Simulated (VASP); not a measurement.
# Si2W in VASP: notebook, part 2 of 2

VASP 6.6.1.

### Step 3. Electric field gradients, PBE (equal xy, yz and zx shear strains of -1 %)

Input file INCAR:

```
SYSTEM = Si2W
  PREC = Accurate
  ENCUT = 400
  EDIFF = 1E-8
  ISMEAR = -1
  SIGMA = 0.05
  LREAL = .FALSE.
  LASPH = .TRUE.
  NELM = 120
  ALGO = Normal
  ISIF = 2
  LWAVE = .FALSE.
  LCHARG = .FALSE.
  GGA = PE
  LEFG = .TRUE.
  NBANDS = 18
  GGA_COMPAT = .FALSE.
```

Input file KPOINTS:

```
regular mesh
0
G
  11 11 14
  0 0 0
```

Input file POSCAR:

```
Si2W
1.0
   -1.6337300000      1.5943300000      3.9400000000
    1.5943300000     -1.6337300000      3.9400000000
    1.6176700000      1.6176700000     -3.9560600000
Si W
2 1
Direct
    0.3330000000      0.3330000000      0.0000000000
    0.6670000000      0.6670000000      0.0000000000
    0.0000000000      0.0000000000      0.0000000000
```

Potentials or basis: VASP PAW PBE potentials, release 64 (Si, W_sv).

Command:

```sh
cat potpaw_PBE.64/Si/POTCAR potpaw_PBE.64/W_sv/POTCAR > POTCAR
mpirun -np 1 vasp_std > vasp.out
```

OUTCAR:

```text
SYSTEM = Si2W
   PREC = Accurate
   ENCUT = 400
   EDIFF = 1E-8
   ISMEAR = -1
   LREAL = .FALSE.
   LASPH = .TRUE.
   NELM = 120
   ISIF = 2
   GGA = PE

 ion  position               nearest neighbor table
   1  0.333  0.333  0.000-   2 2.60   3 2.60   3 2.62   2 2.63   2 2.63   2 2.63   3 2.63   2 2.63
                             3 2.63   3 2.63
   2  0.667  0.667  0.000-   1 2.60   3 2.60   3 2.62   1 2.63   1 2.63   1 2.63   3 2.63   1 2.63
                             3 2.63   3 2.63
   3  0.000  0.000  0.000-   2 2.60   1 2.60   2 2.62   1 2.62   2 2.63   1 2.63   2 2.63   1 2.63
                             1 2.63   2 2.63

  Warning from LATTYP: Got some problem with cell dimensions!
  Tried to take original basis but could not verify dimensions!
  LATTYP: Found a base centered monoclinic cell.
 ALAT       =     4.5198558231
 B/A-ratio  =     1.0100247465
 C/A-ratio  =     0.9987774867
 COS(beta)  =    -0.4882383855

  Lattice vectors:

 A1 = (  -3.2120000000,   0.0160600000,   0.0160600000)
 A2 = (   0.0160600000,  -3.2120000000,   0.0160600000)
 A3 = (   1.5782700000,   1.5782700000,   3.9239400000)

Analysis of symmetry for initial positions (statically):
=====================================================================
 Subroutine PRICEL returns:
 Original cell was already a primitive cell.

 Routine SETGRP: Setting up the symmetry group for a
 base centered monoclinic supercell.

 Subroutine GETGRP returns: Found  4 space group operations
 (whereof  4 operations were pure point group operations)
 out of a pool of  4 trial point group operations.

The static configuration has the point symmetry C_2h.

Analysis of symmetry for dynamics (positions and initial velocities):
=====================================================================
 Subroutine PRICEL returns:
 Original cell was already a primitive cell.

 Routine SETGRP: Setting up the symmetry group for a
 base centered monoclinic supercell.

 Subroutine GETGRP returns: Found  4 space group operations
 (whereof  4 operations were pure point group operations)
 out of a pool of  4 trial point group operations.

The dynamic configuration has the point symmetry C_2h.

 Subroutine INISYM returns: Found  4 space group operations
 (whereof  4 operations are pure point group operations),
 and found     1 'primitive' translations

----------------------------------------------------------------------------------------

                                     Primitive cell

  volume of cell :      40.6457

  direct lattice vectors                    reciprocal lattice vectors
    -1.633730000  1.594330000  3.940000000     0.002202302  0.311985887  0.128474494
     1.594330000 -1.633730000  3.940000000     0.311985887  0.002202302  0.128474494
     1.617670000  1.617670000 -3.956060000     0.312912712  0.312912712  0.003129127

  length of vectors
     4.553521918  4.553521918  4.569915008     0.337410343  0.337410343  0.442536465
[... 92 lines left out ...]
   TEBEG  =    0.0;   TEEND  =   0.0 temperature during run
   PSTRESS=    0.0 pullay stress
   NELECT =      22.0000    total number of electrons
   NUPDOWN=      -1.0000    fix difference up-down
   EMIN   =  10.00;   EMAX   =-10.00  energy-range for DOS
   EFERMI =   0.00;   METHOD = LEGACY
   ISMEAR =    -1;   SIGMA  =   0.05  broadening in eV -4-tet -1-fermi 0-gaus
   EFERMI_NEDOS =   21; number of points for ismear=-14 and -15
   IALGO  =     38    algorithm
   IMIX   =      4    mixing-type and parameters
     AMIX     =   0.40;   BMIX     =  1.00
     AMIX_MAG =   1.60;   BMIX_MAG =  1.00
  volume/ion in A,a.u.               =      13.55        91.43
  Fermi-wavevector in a.u.,A,eV,Ry     =   1.334169  2.521214 24.218465  1.780007
  Thomas-Fermi vector in A             =   2.462971
   LORBIT       =      0    0 simple, 1 ext, 2 COOP (PROOUT), +10 PAW based schemes
   GGA     = PE    functional components
   LHFCALC =     F    Hartree Fock is set to
   AEXX    =    0.0000 exact exchange contribution
   IVDW    =     0    specifies the selected vdW correction
   LEPSILON=     F    determine dielectric tensor
   LRPA    =     F    only Hartree local field effects (RPA)
 non-spin polarized calculation
  energy-cutoff  :      400.00
  volume of cell :       40.65
 maximum number of plane-waves:       761
 NGX is ok and might be reduce to    30

 number of electron      21.9999999 magnetization

 Free energy of the ion-electron system (eV)
  ---------------------------------------------------
  ext. energy  EPLUGINS =         0.00000000
  ---------------------------------------------------
  free energy    TOTEN  =       -24.80071579 eV

  energy without entropy =      -24.79829191  energy(sigma->0) =      -24.79950385

 E-fermi :  11.9218     XC(G=0): -12.5059

 val. band max:       11.9172917763   @ k =   0.4545   0.4545   0.3571
 cond. band min:      11.9267171887   @ k =   0.2727   0.2727   0.2143
 fundamental gap:      0.0094254125
 Fermi energy:        11.9218299746

 k-point     1 :       0.0000    0.0000    0.0000
  band No.  band energies     occupation
      1     -61.9773      2.00000
      2     -26.2446      2.00000
      3     -26.2036      2.00000
      4     -26.2015      2.00000
      5      -2.1628      2.00000
      6       5.0950      2.00000
[... 481 lines left out ...]
      5      -1.1428      2.00000
      6       5.9014      2.00000
[... 10 lines left out ...]
     17      18.9913      0.00000
     18      19.0870      0.00000

 [... further k-points ...]

------------------------ aborting loop because EDIFF is reached ----------------------------------------

  FORCE on cell =-STRESS in cart. coord.  units (eV):
  Direction    XX          YY          ZZ          XY          YZ          ZX
  --------------------------------------------------------------------------------------
  -------------------------------------------------------------------------------------
  Total        0.6791462      0.6791462      0.0258488      0.5465318      0.5360356      0.5360356
  in kB       26.7706691     26.7706691      1.0189120     21.5432595     21.1295187     21.1295189
  external PRESSURE =      18.1867501 kB  Pullay stress =       0.0000000 kB

 VOLUME and BASIS-vectors are now :
 -----------------------------------------------------------------------------
  energy-cutoff  :      400.00
  volume of cell :       40.65
      direct lattice vectors                 reciprocal lattice vectors
    -1.633730000  1.594330000  3.940000000     0.002202302  0.311985887  0.128474494
     1.594330000 -1.633730000  3.940000000     0.311985887  0.002202302  0.128474494
     1.617670000  1.617670000 -3.956060000     0.312912712  0.312912712  0.003129127

 POSITION                                       TOTAL-FORCE (eV/Angst)
 -----------------------------------------------------------------------------------
     -0.01312     -0.01312      2.62404        -0.015932     -0.015932      0.205107
     -0.02628     -0.02628      5.25596         0.015932      0.015932     -0.205107
      0.00000      0.00000      0.00000         0.000000      0.000000      0.000000
 -----------------------------------------------------------------------------------
    total drift:                                0.000000      0.000000     -0.000000

  FREE ENERGIE OF THE ION-ELECTRON SYSTEM (eV)
  ---------------------------------------------------
  free  energy   TOTEN  =       -24.8007157937 eV

  energy  without entropy=      -24.7982919122  energy(sigma->0) =      -24.79950385

 Electric field gradients (V/A^2)
---------------------------------------------------------------------
 ion       V_xx      V_yy      V_zz      V_xy      V_xz      V_yz
---------------------------------------------------------------------
   1       4.532     4.532    -9.064    -2.233    -1.808    -1.808
   2       4.532     4.532    -9.064    -2.233    -1.808    -1.808
   3      62.666    62.666  -125.332   -15.572   -13.702   -13.702
---------------------------------------------------------------------

 Electric field gradients after diagonalization (V/A^2)
 (convention: |V_zz| > |V_xx| > |V_yy|)
----------------------------------------------------------------------
 ion       V_xx      V_yy      V_zz     asymmetry (V_yy - V_xx)/ V_zz
----------------------------------------------------------------------
   1       6.765     2.848    -9.613       0.407
   2       6.765     2.848    -9.613       0.407
   3      78.238    49.244  -127.482       0.227
----------------------------------------------------------------------

           NMR quadrupolar parameters

 Cq : quadrupolar parameter    Cq=e*Q*V_zz/h
 eta: asymmetry parameters     (V_yy - V_xx)/ V_zz
 Q  : nuclear electric quadrupole moment in mb (millibarn)
----------------------------------------------------------------------
 ion       Cq(MHz)       eta       Q (mb)
----------------------------------------------------------------------
   1      -0.023       0.407       1.000
   2      -0.023       0.407       1.000
   3      -0.308       0.227       1.000
----------------------------------------------------------------------
```

OSZICAR:

```text
N       E                     dE             d eps       ncg     rms          rms(c)
DAV:   1     0.113048549016E+03    0.11305E+03   -0.93037E+03 16872   0.103E+03
DAV:   2    -0.218469550607E+02   -0.13490E+03   -0.13160E+03 19456   0.284E+02
DAV:   3    -0.256461593313E+02   -0.37992E+01   -0.37551E+01 20872   0.447E+01
DAV:   4    -0.256766917328E+02   -0.30532E-01   -0.30504E-01 20060   0.426E+00
DAV:   5    -0.256770160545E+02   -0.32432E-03   -0.32431E-03 19970   0.455E-01    0.250E+01
DAV:   6    -0.249058811092E+02    0.77113E+00   -0.36581E+00 18098   0.134E+01    0.853E+00
DAV:   7    -0.248244916208E+02    0.81389E-01   -0.26111E-01 17972   0.280E+00    0.458E+00
DAV:   8    -0.248012387078E+02    0.23253E-01   -0.47198E-02 18876   0.170E+00    0.335E-01
DAV:   9    -0.248008164742E+02    0.42223E-03   -0.10857E-03 19676   0.258E-01    0.199E-01
DAV:  10    -0.248007229025E+02    0.93572E-04   -0.28466E-04 19800   0.144E-01    0.393E-02
DAV:  11    -0.248007162902E+02    0.66123E-05   -0.40085E-05 19084   0.457E-02    0.181E-02
DAV:  12    -0.248007166123E+02   -0.32212E-06   -0.18488E-06 19870   0.878E-03    0.440E-03
DAV:  13    -0.248007158751E+02    0.73717E-06   -0.36672E-07 18910   0.536E-03    0.676E-04
DAV:  14    -0.248007157956E+02    0.79553E-07   -0.13507E-08 12288   0.109E-03    0.333E-04
DAV:  15    -0.248007157937E+02    0.19104E-08   -0.25181E-09  9368   0.499E-04
   1 F= -.24800716E+02 E0= -.24799504E+02  d E =-.242388E-02
```

It took 8.9 min on 1 thread of Oxide Virtual Turin-like, shared host; peak memory 0.31 GiB.

Results:

```
Free energy                             : -24.8007 eV
Pressure                                : 1.8 GPa
Largest force                           : 0.206 eV/Å
Band gap on the k mesh                  : zero (bands 11 and 12 overlap by 1.21 eV)
Largest electric field gradient by atom : Si -9.6; W -127.5 V/Å²
```

Forces in eV/Å, atoms in the order of the input:
```
Si  -0.016 -0.016  0.205
Si   0.016  0.016 -0.205
W    0.000  0.000  0.000
```

Stress tensor (GPa, compression positive):
```
2.68 2.15 2.11
2.15 2.68 2.11
2.11 2.11 0.10
```

Electric field gradients, principal values (V/Å²):
```tsv
atom	least	middle	greatest (by size)
1 Si	2.848	6.765	-9.613
2 Si	2.848	6.765	-9.613
3 W	49.244	78.238	-127.482
```

Caveat: the cell differs from its parent crystal (equal xy, yz and zx shear strains of -1 %); without QUAD_EFG the Cq values of the log hold for a quadrupole moment of 1 mb, not for the nuclei; spin-orbit coupling is left out, which moves the levels of the heavy elements.

### Step 4. Electric field gradients, PBE (equal xy, yz and zx shear strains of +2 %)

Input file INCAR:

```
ALGO     = Normal         # electronic algorithm
EDIFF    = 1E-8           # SCF threshold, eV
ENCUT    = 400            # plane-wave cutoff, eV
GGA      = PE             # functional
GGA_COMPAT= F            
ISIF     = 2              # what is computed and relaxed
ISMEAR   = -1             # smearing method
LASPH    = T              # aspherical terms in the spheres
LCHARG   = F              # write CHGCAR
LEFG     = T            
LREAL    = F              # projectors in reciprocal space
LWAVE    = F              # write WAVECAR
NBANDS   = 18             # bands
NELM     = 120            # most SCF steps
PREC     = Accurate       # precision mode
SIGMA    = 0.05           # smearing width, eV
```

Input file KPOINTS:

```
k-points
0
Gamma
  11 11 14
```

Input file POSCAR:

```
Si2W
1.0
   -1.5505400000      1.6293400000      3.9400000000
    1.6293400000     -1.5505400000      3.9400000000
    1.5826600000      1.5826600000     -3.9078800000
Si W
2 1
Direct
    0.3330000000      0.3330000000      0.0000000000
    0.6670000000      0.6670000000      0.0000000000
    0.0000000000      0.0000000000      0.0000000000
```

Potentials or basis: VASP PAW PBE potentials, release 64 (Si, W_sv).

Command:

```sh
cat potpaw_PBE.64/Si/POTCAR potpaw_PBE.64/W_sv/POTCAR > POTCAR
mpirun -np 1 vasp_std > vasp.out
```

OUTCAR:

```text
EDIFF = 1E-8
   ENCUT = 400
   GGA = PE
   ISIF = 2
   ISMEAR = -1
   LASPH = T
   LREAL = F
   NELM = 120
   PREC = Accurate

 ion  position               nearest neighbor table
   1  0.333  0.333  0.000-   2 2.60   2 2.60   3 2.61   3 2.61   2 2.61   3 2.61   3 2.62   2 2.63
                             2 2.67   3 2.68
   2  0.667  0.667  0.000-   1 2.60   1 2.60   3 2.61   3 2.61   1 2.61   3 2.61   3 2.62   1 2.63
                             1 2.67   3 2.68
   3  0.000  0.000  0.000-   2 2.61   2 2.61   1 2.61   1 2.61   1 2.61   2 2.61   2 2.62   1 2.62
                             2 2.68   1 2.68

  Warning from LATTYP: Got some problem with cell dimensions!
  Tried to take original basis but could not verify dimensions!
  LATTYP: Found a base centered monoclinic cell.
[... 735 lines left out ...]
 ion       V_xx      V_yy      V_zz      V_xy      V_xz      V_yz
---------------------------------------------------------------------
   1       4.550     4.550    -9.100     4.402     3.372     3.372
   2       4.550     4.550    -9.100     4.402     3.372     3.372
   3      62.264    62.264  -124.527    30.706    26.506    26.506
---------------------------------------------------------------------

 Electric field gradients after diagonalization (V/A^2)
 (convention: |V_zz| > |V_xx| > |V_yy|)
----------------------------------------------------------------------
 ion       V_xx      V_yy      V_zz     asymmetry (V_yy - V_xx)/ V_zz
----------------------------------------------------------------------
   1      10.134     0.148   -10.282       0.971
   2      10.134     0.148   -10.282       0.971
   3      99.249    31.557  -130.806       0.517
----------------------------------------------------------------------

           NMR quadrupolar parameters

 Cq : quadrupolar parameter    Cq=e*Q*V_zz/h
 eta: asymmetry parameters     (V_yy - V_xx)/ V_zz
 Q  : nuclear electric quadrupole moment in mb (millibarn)
----------------------------------------------------------------------
 ion       Cq(MHz)       eta       Q (mb)
----------------------------------------------------------------------
   1      -0.025       0.971       1.000
   2      -0.025       0.971       1.000
   3      -0.316       0.517       1.000
----------------------------------------------------------------------
```

OSZICAR:

```text
N       E                     dE             d eps       ncg     rms          rms(c)
DAV:   1     0.113038550945E+03    0.11304E+03   -0.93359E+03 16864   0.103E+03
DAV:   2    -0.218564007591E+02   -0.13489E+03   -0.13174E+03 19472   0.284E+02
DAV:   3    -0.256251060787E+02   -0.37687E+01   -0.37257E+01 20768   0.444E+01
DAV:   4    -0.256567372188E+02   -0.31631E-01   -0.31585E-01 19852   0.431E+00
DAV:   5    -0.256570729953E+02   -0.33578E-03   -0.33576E-03 19938   0.462E-01    0.250E+01
DAV:   6    -0.248853336032E+02    0.77174E+00   -0.36941E+00 18102   0.135E+01    0.852E+00
DAV:   7    -0.248028876720E+02    0.82446E-01   -0.27071E-01 17936   0.285E+00    0.462E+00
DAV:   8    -0.247793439047E+02    0.23544E-01   -0.48126E-02 18842   0.171E+00    0.335E-01
DAV:   9    -0.247789228800E+02    0.42102E-03   -0.11503E-03 19660   0.262E-01    0.199E-01
DAV:  10    -0.247788282590E+02    0.94621E-04   -0.29409E-04 19862   0.146E-01    0.396E-02
DAV:  11    -0.247788215492E+02    0.67099E-05   -0.40384E-05 19178   0.460E-02    0.181E-02
DAV:  12    -0.247788218654E+02   -0.31624E-06   -0.18163E-06 19886   0.874E-03    0.433E-03
DAV:  13    -0.247788211416E+02    0.72383E-06   -0.35574E-07 19070   0.526E-03    0.673E-04
DAV:  14    -0.247788210634E+02    0.78246E-07   -0.13323E-08 12010   0.109E-03    0.326E-04
DAV:  15    -0.247788210598E+02    0.35479E-08   -0.24730E-09  9372   0.498E-04
   1 F= -.24778821E+02 E0= -.24777768E+02  d E =-.210662E-02
```

It took 8.5 min on 1 thread of Oxide Virtual Turin-like, shared host; peak memory 0.31 GiB.

Results:

```
Free energy                             : -24.7788 eV
Pressure                                : 2.1 GPa
Largest force                           : 0.206 eV/Å
Band gap on the k mesh                  : zero (bands 11 and 12 overlap by 1.15 eV)
Largest electric field gradient by atom : Si -10.3; W -130.8 V/Å²
```

Forces on the atoms (eV/Å):
```
Si   0.014  0.014  0.205
Si  -0.014 -0.014 -0.205
W    0.000  0.000  0.000
```

Stress tensor (GPa, compression positive):
```
 2.95 -3.90 -3.92
-3.90  2.95 -3.92
-3.92 -3.92  0.25
```

Electric field gradients, principal values (V/Å²):
| atom | least | middle | greatest (by size) |
| --- | --- | --- | --- |
| 1 Si | 0.148 | 10.134 | -10.282 |
| 2 Si | 0.148 | 10.134 | -10.282 |
| 3 W | 31.557 | 99.249 | -130.806 |

Caveat: the cell differs from its parent crystal (equal xy, yz and zx shear strains of +2 %); without QUAD_EFG the Cq values of the log hold for a quadrupole moment of 1 mb, not for the nuclei; spin-orbit coupling is left out, which moves the levels of the heavy elements.

### Step 5. The runs side by side

```csv
cell,cutoff (eV),gap on the mesh (eV),pressure (GPa),largest force (eV/Å)
"a = 4.571 Å, angles 138.0, 138.0, 60.9°, 3 atoms",520,none,-6.2,0.29
"a = 4.554, b = 4.554, c = 4.570 Å, angles 138.8, 138.8, 60.2°, 3 atoms",400,none,1.8,0.21
"a = 4.537, b = 4.537, c = 4.503 Å, angles 138.4, 138.4, 59.4°, 3 atoms",400,none,2.1,0.21
```

Alike in all rows: task electric field gradients; level PBE; potentials or basis VASP PAW PBE potentials, release 64 (Si, W_sv); no spin polarisation; k mesh 11 × 11 × 14; smearing fermi-dirac 0.05 eV.

Caveats: spin-orbit coupling is left out, which moves the levels of the heavy elements; the cell stands under tension (at least some runs).

Absolute energies hang on the potentials; compare differences alone.

The gap in the log of VASP goes by the Fermi energy; the results here count the filled bands.